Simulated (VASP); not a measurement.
# GaB (P4/mmm) in VASP: settings compared, part 2 of 2

VASP 6.6.1. The steps go on from the part before.

## 3. Single point, r2SCAN50

The input, POSCAR:

```
GaB
1.0
    2.7182400000      0.0000000000      0.0000000000
    0.0000000000      2.7182400000      0.0000000000
    0.0000000000      0.0000000000      3.2362100000
Ga B
1 1
Direct
    0.5000000000      0.5000000000      0.5000000000
    0.0000000000      0.0000000000      0.0000000000
```

The input, INCAR.step1:

```
SYSTEM = GaB
ALGO = Normal ; EDIFF = 1E-5
ENCUT = 520 ; GGA = PE
ISIF = 2 ; ISMEAR = -1
LASPH = .True. ; LREAL = .False.
LWAVE = .True. ; NBANDS = 15
NELM = 60 ; PREC = Accurate
SIGMA = 0.05
```

The input, INCAR.step2:

```
SYSTEM = GaB
AEXX = 0.5 ; ALGO = Normal
EDIFF = 1E-7 ; ENCUT = 520
ISIF = 2 ; ISMEAR = -1
ISTART = 1 ; LASPH = .True.
LCHARG = .True. ; LELF = .True.
LHFCALC = .True. ; LMIXTAU = .True.
LREAL = .False. ; LVHAR = .True.
LWAVE = .False. ; METAGGA = R2SCAN
NBANDS = 15 ; NELM = 60
PREC = Accurate ; PRECFOCK = Normal
SIGMA = 0.05
```

The input, KPOINTS:

```
k-points
0
Gamma
  5 5 4
  0 0 0
```

Potentials or basis: VASP PAW PBE potentials, release 64 (Ga_d, B).

Command:

```sh
> cat potpaw_PBE.64/Ga_d/POTCAR potpaw_PBE.64/B/POTCAR > POTCAR
> cp INCAR.step1 INCAR
> mpirun -np 1 vasp_std > vasp.out
> cp INCAR.step2 INCAR
> mpirun -np 1 vasp_std > vasp.out
```

OUTCAR:

```text
SYSTEM = GaB
   AEXX = 0.5
   EDIFF = 1E-7
   ENCUT = 520
   ISIF = 2
   ISMEAR = -1
   ISTART = 1
   LASPH = .True.
   LHFCALC = .True.
   LREAL = .False.
   METAGGA = R2SCAN
   NELM = 60
   PREC = Accurate
   PRECFOCK = Normal

 ion  position               nearest neighbor table
   1  0.500  0.500  0.500-   2 2.51   2 2.51   2 2.51   2 2.51   2 2.51   2 2.51   2 2.51   2 2.51

   2  0.000  0.000  0.000-   1 2.51   1 2.51   1 2.51   1 2.51   1 2.51   1 2.51   1 2.51   1 2.51

  LATTYP: Found a simple tetragonal cell.
 ALAT       =     2.7182400000
[... 514 lines left out ...]

  FORCE on cell =-STRESS in cart. coord.  units (eV):
  Direction    XX          YY          ZZ          XY          YZ          ZX
  --------------------------------------------------------------------------------------
  -------------------------------------------------------------------------------------
  Total       -0.9919125     -0.9919125     -1.4199597      0.0000000      0.0000000      0.0000000
  in kB      -66.4617291    -66.4617291    -95.1424421      0.0000000      0.0000000      0.0000000
  external PRESSURE =     -76.0219667 kB  Pullay stress =       0.0000000 kB

 VOLUME and BASIS-vectors are now :
 -----------------------------------------------------------------------------
  energy-cutoff  :      520.00
  volume of cell :       23.91
      direct lattice vectors                 reciprocal lattice vectors
     2.718240000  0.000000000  0.000000000     0.367885102  0.000000000  0.000000000
     0.000000000  2.718240000  0.000000000     0.000000000  0.367885102  0.000000000
     0.000000000  0.000000000  3.236210000     0.000000000  0.000000000  0.309003433

 POSITION                                       TOTAL-FORCE (eV/Angst)
 -----------------------------------------------------------------------------------
      1.35912      1.35912      1.61810         0.000000      0.000000      0.000000
      0.00000      0.00000      0.00000         0.000000      0.000000      0.000000
 -----------------------------------------------------------------------------------
    total drift:                                0.000000     -0.000000      0.000000

  FREE ENERGIE OF THE ION-ELECTRON SYSTEM (eV)
  ---------------------------------------------------
  free  energy   TOTEN  =       -15.3061634201 eV

  energy  without entropy=      -15.3006182394  energy(sigma->0) =      -15.30339083
```

OUTCAR.step1:

```text
SYSTEM = GaB
   EDIFF = 1E-5
   ENCUT = 520
   GGA = PE
   ISIF = 2
   ISMEAR = -1
   LASPH = .True.
[... 537 lines left out ...]
      1.35912      1.35912      1.61810         0.000000      0.000000      0.000000
      0.00000      0.00000      0.00000         0.000000      0.000000      0.000000
 -----------------------------------------------------------------------------------
    total drift:                               -0.000000      0.000000      0.000000

  FREE ENERGIE OF THE ION-ELECTRON SYSTEM (eV)
  ---------------------------------------------------
  free  energy   TOTEN  =        -7.1245429482 eV

  energy  without entropy=       -7.1156548858  energy(sigma->0) =       -7.12009892
```

OSZICAR.step1:

```text
N       E                     dE             d eps       ncg     rms          rms(c)
DAV:   1     0.674729568515E+02    0.67473E+02   -0.78860E+03   540   0.186E+03
DAV:   2    -0.302133098502E+01   -0.70494E+02   -0.65818E+02   638   0.321E+02
DAV:   3    -0.733017106924E+01   -0.43088E+01   -0.42933E+01   638   0.559E+01
DAV:   4    -0.737070333217E+01   -0.40532E-01   -0.40528E-01   645   0.600E+00
DAV:   5    -0.737109794032E+01   -0.39461E-03   -0.39461E-03   617   0.586E-01    0.213E+00
DAV:   6    -0.714874165080E+01    0.22236E+00   -0.22905E-01   776   0.110E+01    0.922E-01
DAV:   7    -0.712787991116E+01    0.20862E-01   -0.33421E-02   768   0.156E+00    0.406E-01
DAV:   8    -0.712467549757E+01    0.32044E-02   -0.38979E-03   728   0.922E-01    0.755E-02
DAV:   9    -0.712454273558E+01    0.13276E-03   -0.38731E-04   674   0.380E-01    0.157E-02
DAV:  10    -0.712454294818E+01   -0.21260E-06   -0.14934E-05   550   0.404E-02
   1 F= -.71245429E+01 E0= -.71200989E+01  d E =-.888806E-02
```

Wall time 8.6 min (1 thread of AMD EPYC 7R13 (Zen 3), shared host); peak memory 0.11 GiB.

What came out:

* Free energy: -15.3062 eV
* Pressure: -7.6 GPa
* Band gap on the k mesh: zero (bands 8 and 9 overlap by 10.57 eV)

Levels at points of the mesh, in eV from the Fermi level:
| k point | band 6 | band 7 | band 8 | band 9 | band 10 | band 11 |
| --- | --- | --- | --- | --- | --- | --- |
| (0.00, 0.00, 0.00) | -18.00 | -3.30 | 3.43 | 4.45 | 4.45 | 11.20 |
| (0.00, 0.00, 0.50) | -13.88 | -13.61 | 6.84 | 6.84 | 11.43 | 12.31 |

Caveat: the k points lie up to 0.49 Å⁻¹ apart, too coarse for converged energies and pressures of a metal; the PAW data sets were made with another functional, which shifts forces and pressure a little.
